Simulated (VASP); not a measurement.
# Ge (Pm-3m) in VASP: a series of runs

The runs below take Ge through electric field gradients, with PBE.

Program: VASP 6.6.1. These are calculated values, not measurements. Logs are shortened: lines on timing, memory, paths and dates and some standing lists are left out, and cuts for length are marked.

### Step 1. The cell of the first run

Symmetry: Pm-3m, No. 221, cubic system. The conventional cell has a = 2.675 Å, b = 2.675 Å, c = 2.675 Å, α = 90.00°, β = 90.00°, γ = 90.00°. Ge (site symmetry m-3m) has 6 Ge at 2.68 Å within 3.5 Å.

### Step 2. Electric field gradients, PBE (volume scaled by 0.96)

Contents of INCAR:

```
  PREC = Accurate
  ENCUT = 520
  EDIFF = 1E-8
  ISMEAR = -1
  SIGMA = 0.05
  LREAL = F
  LASPH = T
  NELM = 100
  ALGO = Normal
  ISIF = 2
  LWAVE = F
  LCHARG = F
  GGA = PE
  LEFG = T
  NBANDS = 13
```

Contents of KPOINTS:

```
regular mesh
0
Gamma
  13 13 13
```

Contents of POSCAR:

```
Ge
1.0
    2.6754197905      0.0000000000      0.0000000000
    0.0000000000      2.6754197905      0.0000000000
    0.0000000000      0.0000000000      2.6754197905
Ge
1
Direct
    0.0000000000      0.0000000000      0.0000000000
```

Potentials or basis: VASP PAW PBE potentials, release 64 (Ge_d).

Launch:

```console
cat potpaw_PBE.64/Ge_d/POTCAR > POTCAR
mpirun -np 1 vasp_std > vasp.out
```

OUTCAR:

```text
PREC = Accurate
   ENCUT = 520
   EDIFF = 1E-8
   ISMEAR = -1
   LREAL = F
   LASPH = T
   NELM = 100
   ISIF = 2
   GGA = PE

 ion  position               nearest neighbor table
   1  0.000  0.000  0.000-

  LATTYP: Found a simple cubic cell.
 ALAT       =     2.6754197905

  Lattice vectors:

 A1 = (   2.6754197905,   0.0000000000,   0.0000000000)
 A2 = (   0.0000000000,   2.6754197905,   0.0000000000)
 A3 = (   0.0000000000,   0.0000000000,   2.6754197905)

Analysis of symmetry for initial positions (statically):
=====================================================================
 Subroutine PRICEL returns:
 Original cell was already a primitive cell.

 Routine SETGRP: Setting up the symmetry group for a
 simple cubic supercell.

 Subroutine GETGRP returns: Found 48 space group operations
 (whereof 48 operations were pure point group operations)
 out of a pool of 48 trial point group operations.

The static configuration has the point symmetry O_h .

Analysis of symmetry for dynamics (positions and initial velocities):
=====================================================================
 Subroutine PRICEL returns:
 Original cell was already a primitive cell.

 Routine SETGRP: Setting up the symmetry group for a
 simple cubic supercell.

 Subroutine GETGRP returns: Found 48 space group operations
 (whereof 48 operations were pure point group operations)
 out of a pool of 48 trial point group operations.

The dynamic configuration has the point symmetry O_h .

 Subroutine INISYM returns: Found 48 space group operations
 (whereof 48 operations are pure point group operations),
 and found     1 'primitive' translations

----------------------------------------------------------------------------------------

                                     Primitive cell

  volume of cell :      19.1503

  direct lattice vectors                    reciprocal lattice vectors
     2.675419790  0.000000000  0.000000000     0.373773119  0.000000000  0.000000000
     0.000000000  2.675419790  0.000000000     0.000000000  0.373773119  0.000000000
     0.000000000  0.000000000  2.675419790     0.000000000  0.000000000  0.373773119

  length of vectors
     2.675419790  2.675419790  2.675419790     0.373773119  0.373773119  0.373773119

  position of ions in fractional coordinates (direct lattice)
     0.000000000  0.000000000  0.000000000

  ion indices of the primitive-cell ions
   primitive index   ion index
                 1           1

----------------------------------------------------------------------------------------

 KPOINTS: regular mesh

Automatic generation of k-mesh.
 Grid dimensions read from file:
 generate k-points for:   13   13   13

 Generating k-lattice:

  Cartesian coordinates                     Fractional coordinates (reciprocal lattice)
     0.028751778  0.000000000  0.000000000     0.076923077  0.000000000  0.000000000
     0.000000000  0.028751778  0.000000000     0.000000000  0.076923077  0.000000000
     0.000000000  0.000000000  0.028751778     0.000000000  0.000000000  0.076923077

  Length of vectors
     0.028751778  0.028751778  0.028751778

  Shift w.r.t. Gamma in fractional coordinates (k-lattice)
     0.000000000  0.000000000  0.000000000

 Subroutine IBZKPT returns following result:
 ===========================================

 Found     84 irreducible k-points:

 Following reciprocal coordinates:
            Coordinates               Weight
  0.000000  0.000000  0.000000      1.000000
  0.076923  0.000000  0.000000      6.000000
  0.153846  0.000000  0.000000      6.000000
  0.230769  0.000000  0.000000      6.000000
  0.307692  0.000000  0.000000      6.000000
  0.384615  0.000000  0.000000      6.000000
[... 16 lines left out ...]
  0.307692  0.307692  0.000000     12.000000
  0.384615  0.307692  0.000000     24.000000
 [... further k-points ...]
   k-points           NKPTS =     84   k-points in BZ     NKDIM =     84   number of bands    NBANDS=     13
   number of dos      NEDOS =    301   number of ions     NIONS =      1
   total plane-waves  NPLWV =   8000
   dimension x,y,z NGX =    20 NGY =   20 NGZ =   20
   dimension x,y,z NGXF=    40 NGYF=   40 NGZF=   40
   ions per type =               1
   NGX,Y,Z   is equivalent  to a cutoff of  12.43, 12.43, 12.43 a.u.
   NGXF,Y,Z  is equivalent  to a cutoff of  24.86, 24.86, 24.86 a.u.
 SYSTEM =  unknown system
   PREC   = accura    normal or accurate (medium, high low for compatibility)
   ISTART =      0    job   : 0-new  1-cont  2-samecut
   ICHARG =      2    charge: 1-file 2-atom 10-const
   ISPIN  =      1    spin polarized calculation?
   LNONCOLLINEAR =      F non collinear calculations
   LSORBIT =      F    spin-orbit coupling
   LASPH  =      T    aspherical Exc in radial PAW
   ENCUT  =  520.0 eV  38.22 Ry    6.18 a.u.   4.97  4.97  4.97*2*pi/ulx,y,z
   NELM   =    100;   NELMIN=  2; NELMDL= -5     # of ELM steps
   EDIFF  = 0.1E-07   stopping-criterion for ELM
   LREAL  =      F    real-space projection
   EDIFFG = 0.1E-06   stopping-criterion for IOM
   NSW    =      0    number of steps for IOM
   IBRION =     -1    ionic relax: 0-MD 1-quasi-New 2-CG
   NFREE  =      0    steps in history (QN), initial steepest desc. (CG)
   ISIF   =      2    stress and relaxation
   ISYM   =      2    0-nonsym 1-usesym 2-fastsym
   POTIM  = 0.5000    time-step for ionic-motion
   TEBEG  =    0.0;   TEEND  =   0.0 temperature during run
   PSTRESS=    0.0 pullay stress
   NELECT =      14.0000    total number of electrons
   NUPDOWN=      -1.0000    fix difference up-down
   EMIN   =  10.00;   EMAX   =-10.00  energy-range for DOS
   EFERMI =   0.00;   METHOD = LEGACY
   ISMEAR =    -1;   SIGMA  =   0.05  broadening in eV -4-tet -1-fermi 0-gaus
   EFERMI_NEDOS =   21; number of points for ismear=-14 and -15
   IALGO  =     38    algorithm
   IMIX   =      4    mixing-type and parameters
     AMIX     =   0.40;   BMIX     =  1.00
     AMIX_MAG =   1.60;   BMIX_MAG =  1.00
  volume/ion in A,a.u.               =      19.15       129.23
  Fermi-wavevector in a.u.,A,eV,Ry     =   1.474774  2.786919 29.592119  2.174959
  Thomas-Fermi vector in A             =   2.589505
   LORBIT       =      0    0 simple, 1 ext, 2 COOP (PROOUT), +10 PAW based schemes
   GGA     = PE    functional components
   LHFCALC =     F    Hartree Fock is set to
   AEXX    =    0.0000 exact exchange contribution
   IVDW    =     0    specifies the selected vdW correction
   LEPSILON=     F    determine dielectric tensor
   LRPA    =     F    only Hartree local field effects (RPA)
 non-spin polarized calculation
  energy-cutoff  :      520.00
  volume of cell :       19.15
 maximum number of plane-waves:       526
 NGX is ok and might be reduce to    20
   NGX =  9   NGY =  9   NGZ =  9

 number of electron      13.9999972 magnetization

 Free energy of the ion-electron system (eV)
  ---------------------------------------------------
  ext. energy  EPLUGINS =         0.00000000
  ---------------------------------------------------
  free energy    TOTEN  =        -4.27248856 eV

  energy without entropy =       -4.26800841  energy(sigma->0) =       -4.27024849

 E-fermi :   6.4038     XC(G=0): -11.1004

 val. band max:        6.3981131257   @ k =   0.3077   0.3077   0.0000
 cond. band min:       6.4905315548   @ k =   0.2308   0.0769   0.0000
 fundamental gap:      0.0924184290
 Fermi energy:         6.4037546421

 k-point     1 :       0.0000    0.0000    0.0000
  band No.  band energies     occupation
      1     -18.3688      2.00000
      2     -18.3688      2.00000
      3     -18.0967      2.00000
      4     -18.0967      2.00000
      5     -18.0967      2.00000
      6      -6.7157      2.00000
      7      13.1326      0.00000
      8      13.1326      0.00000
      9      13.1326      0.00000
     10      16.5007      0.00000
     11      16.5007      0.00000
     12      19.1823      0.00000
     13      35.4392      0.00000

 k-point     2 :       0.0769    0.0000    0.0000
  band No.  band energies     occupation
      1     -18.3679      2.00000
      2     -18.3567      2.00000
      3     -18.1008      2.00000
      4     -18.1008      2.00000
      5     -18.0963      2.00000
      6      -6.5963      2.00000
      7      11.4610      0.00000
      8      13.2486      0.00000
      9      13.2486      0.00000
     10      16.6064      0.00000
     11      17.7013      0.00000
[... 339 lines left out ...]
 k-point    24 :       0.3846    0.3077    0.0000
  band No.  band energies     occupation
      1     -18.2786      2.00000
      2     -18.2271      2.00000
      3     -18.1533      2.00000
      4     -18.1381      2.00000
      5     -18.0981      2.00000
      6      -2.0010      2.00000
      7       3.8331      2.00000
      8       6.8045      0.00066
      9      13.6276      0.00000
     10      17.2405      0.00000
     11      22.0335      0.00000
     12      25.7265      0.00000
     13      26.2639      0.00000

 [... further k-points ...]
[... 5 lines left out ...]
  --------------------------------------------------------------------------------------
  -------------------------------------------------------------------------------------
  Total        0.3642795      0.3642795      0.3642795      0.0000000     -0.0000000      0.0000000
  in kB       30.4768100     30.4768100     30.4768100      0.0000000     -0.0000000      0.0000000
  external PRESSURE =      30.4768100 kB  Pullay stress =       0.0000000 kB

 VOLUME and BASIS-vectors are now :
 -----------------------------------------------------------------------------
  energy-cutoff  :      520.00
  volume of cell :       19.15
      direct lattice vectors                 reciprocal lattice vectors
     2.675419790  0.000000000  0.000000000     0.373773119  0.000000000  0.000000000
     0.000000000  2.675419790  0.000000000     0.000000000  0.373773119  0.000000000
     0.000000000  0.000000000  2.675419790     0.000000000  0.000000000  0.373773119

 POSITION                                       TOTAL-FORCE (eV/Angst)
 -----------------------------------------------------------------------------------
      0.00000      0.00000      0.00000         0.000000      0.000000      0.000000
 -----------------------------------------------------------------------------------
    total drift:                                0.000000      0.000000      0.000000

  FREE ENERGIE OF THE ION-ELECTRON SYSTEM (eV)
  ---------------------------------------------------
  free  energy   TOTEN  =        -4.2724885637 eV

  energy  without entropy=       -4.2680084136  energy(sigma->0) =       -4.27024849

 Electric field gradients (V/A^2)
---------------------------------------------------------------------
 ion       V_xx      V_yy      V_zz      V_xy      V_xz      V_yz
---------------------------------------------------------------------
   1      -0.000    -0.000    -0.000    -0.000    -0.000     0.000
---------------------------------------------------------------------

 Electric field gradients after diagonalization (V/A^2)
 (convention: |V_zz| > |V_xx| > |V_yy|)
----------------------------------------------------------------------
 ion       V_xx      V_yy      V_zz     asymmetry (V_yy - V_xx)/ V_zz
----------------------------------------------------------------------
   1      -0.000    -0.000    -0.000      -0.224
----------------------------------------------------------------------

           NMR quadrupolar parameters

 Cq : quadrupolar parameter    Cq=e*Q*V_zz/h
 eta: asymmetry parameters     (V_yy - V_xx)/ V_zz
 Q  : nuclear electric quadrupole moment in mb (millibarn)
----------------------------------------------------------------------
 ion       Cq(MHz)       eta       Q (mb)
----------------------------------------------------------------------
   1      -0.000      -0.224       1.000
----------------------------------------------------------------------
```

Wall time 29 s (1 thread of Intel Xeon 6975P-C, shared host); peak memory 0.13 GiB.

Results:

* Free energy: -4.2725 eV
* Pressure: 3.0 GPa
* Band gap on the k mesh: zero (band 7 reaches 13.13 eV, above the bottom of band 8 at 4.00 eV)

Caveat: the cell differs from its parent crystal (volume scaled by 0.96); without QUAD_EFG the Cq values of the log hold for a quadrupole moment of 1 mb, not for the nuclei.

### Step 3. Electric field gradients, PBE

This run uses another cell than the first one, of 19.95 Å³/atom, 1.042 times its volume.

Contents of INCAR:

```
ALGO = Normal ; EDIFF = 1E-8
ENCUT = 520 ; GGA = PE
ISIF = 2 ; ISMEAR = -1
LASPH = True ; LCHARG = False
LEFG = True ; LREAL = False
LWAVE = False ; NBANDS = 13
NELM = 100 ; PREC = Accurate
SIGMA = 0.05
```

Contents of KPOINTS:

```
k-points
0
Gamma
  13 13 13
```

Contents of POSCAR:

```
Ge
1.0
    2.7120739314      0.0000000000      0.0000000000
    0.0000000000      2.7120739314      0.0000000000
    0.0000000000      0.0000000000      2.7120739314
Ge
1
Direct
    0.0000000000      0.0000000000      0.0000000000
```

Potentials or basis: VASP PAW PBE potentials, release 64 (Ge_d).

Launch:

```console
cat potpaw_PBE.64/Ge_d/POTCAR > POTCAR
mpirun -np 1 vasp_std > vasp.out
```

OUTCAR:

```text
EDIFF = 1E-8
   ENCUT = 520
   GGA = PE
   ISIF = 2
   ISMEAR = -1
   LASPH = True
   LREAL = False
   NELM = 100
   PREC = Accurate

 ion  position               nearest neighbor table
   1  0.000  0.000  0.000-

  LATTYP: Found a simple cubic cell.
 ALAT       =     2.7120739314

  Lattice vectors:

 A1 = (   2.7120739314,   0.0000000000,   0.0000000000)
 A2 = (   0.0000000000,   2.7120739314,   0.0000000000)
 A3 = (   0.0000000000,   0.0000000000,   2.7120739314)

Analysis of symmetry for initial positions (statically):
=====================================================================
 Subroutine PRICEL returns:
 Original cell was already a primitive cell.

 Routine SETGRP: Setting up the symmetry group for a
 simple cubic supercell.

[... 563 lines left out ...]
  in kB        0.4186291      0.4186291      0.4186291     -0.0000000     -0.0000000     -0.0000000
  external PRESSURE =       0.4186291 kB  Pullay stress =       0.0000000 kB

 VOLUME and BASIS-vectors are now :
 -----------------------------------------------------------------------------
  energy-cutoff  :      520.00
  volume of cell :       19.95
      direct lattice vectors                 reciprocal lattice vectors
     2.712073931  0.000000000  0.000000000     0.368721512  0.000000000  0.000000000
     0.000000000  2.712073931  0.000000000     0.000000000  0.368721512  0.000000000
     0.000000000  0.000000000  2.712073931     0.000000000  0.000000000  0.368721512

 POSITION                                       TOTAL-FORCE (eV/Angst)
 -----------------------------------------------------------------------------------
      0.00000      0.00000      0.00000         0.000000      0.000000      0.000000
 -----------------------------------------------------------------------------------
    total drift:                                0.000000      0.000000      0.000000

  FREE ENERGIE OF THE ION-ELECTRON SYSTEM (eV)
  ---------------------------------------------------
  free  energy   TOTEN  =        -4.2801174608 eV

  energy  without entropy=       -4.2756544132  energy(sigma->0) =       -4.27788594

 Electric field gradients (V/A^2)
---------------------------------------------------------------------
 ion       V_xx      V_yy      V_zz      V_xy      V_xz      V_yz
---------------------------------------------------------------------
   1      -0.000    -0.000    -0.000     0.000    -0.000     0.000
---------------------------------------------------------------------

 Electric field gradients after diagonalization (V/A^2)
 (convention: |V_zz| > |V_xx| > |V_yy|)
----------------------------------------------------------------------
 ion       V_xx      V_yy      V_zz     asymmetry (V_yy - V_xx)/ V_zz
----------------------------------------------------------------------
   1      -0.000    -0.000    -0.000      -0.763
----------------------------------------------------------------------

           NMR quadrupolar parameters

 Cq : quadrupolar parameter    Cq=e*Q*V_zz/h
 eta: asymmetry parameters     (V_yy - V_xx)/ V_zz
 Q  : nuclear electric quadrupole moment in mb (millibarn)
----------------------------------------------------------------------
 ion       Cq(MHz)       eta       Q (mb)
----------------------------------------------------------------------
   1      -0.000      -0.763       1.000
----------------------------------------------------------------------
```

OSZICAR:

```text
N       E                     dE             d eps       ncg     rms          rms(c)
DAV:   1     0.621426917361E+02    0.62143E+02   -0.72384E+03  2349   0.289E+03
DAV:   2     0.160544485429E+01   -0.60537E+02   -0.57880E+02  2329   0.412E+02
DAV:   3    -0.419826101930E+01   -0.58037E+01   -0.57620E+01  2472   0.736E+01
DAV:   4    -0.428245141060E+01   -0.84190E-01   -0.84175E-01  2469   0.955E+00
DAV:   5    -0.428331194660E+01   -0.86054E-03   -0.86053E-03  2592   0.107E+00    0.137E+00
DAV:   6    -0.428035832306E+01    0.29536E-02   -0.58074E-03  2699   0.171E+00    0.791E-01
DAV:   7    -0.428010992256E+01    0.24840E-03   -0.44408E-03  2664   0.124E+00    0.772E-02
DAV:   8    -0.428012137113E+01   -0.11449E-04   -0.71557E-04  2619   0.612E-01    0.323E-02
DAV:   9    -0.428011775804E+01    0.36131E-05   -0.29009E-05  2733   0.113E-01    0.630E-03
DAV:  10    -0.428011768600E+01    0.72040E-07   -0.91391E-07  2419   0.105E-02    0.124E-03
DAV:  11    -0.428011746940E+01    0.21660E-06   -0.12885E-07  2509   0.383E-03    0.147E-04
DAV:  12    -0.428011746083E+01    0.85729E-08   -0.14235E-09  1822   0.668E-04
   1 F= -.42801175E+01 E0= -.42778859E+01  d E =-.446305E-02
```

stdout:

```text
POSCAR found type information on POSCAR Ge
 POSCAR found :  1 types and       1 ions
 scaLAPACK will be used
 LDA part: xc-table for (Slater+PW92), standard interpolation
 POSCAR, INCAR and KPOINTS ok, starting setup
 FFT: planning ... GRIDC
 FFT: planning ... GRID_SOFT
 FFT: planning ... GRID
 WAVECAR not read
 entering main loop
ion   1
```

It took 25 s on 1 thread of Intel Xeon 6975P-C, shared host; peak memory 0.14 GiB.

Results:

```
Free energy            : -4.2801 eV
Pressure               : 0.0 GPa
Band gap on the k mesh : zero (band 7 reaches 12.48 eV, above the bottom of band 8 at 3.65 eV)
```

Levels at points of the mesh, in eV from the Fermi level:
```csv
k point,band 5,band 6,band 7,band 8,band 9,band 10
"(0.00, 0.00, 0.00)",-24.49,-12.78,6.51,6.51,6.51,9.95
```

Caveat: without QUAD_EFG the Cq values of the log hold for a quadrupole moment of 1 mb, not for the nuclei.

[end of part 1 of 2]
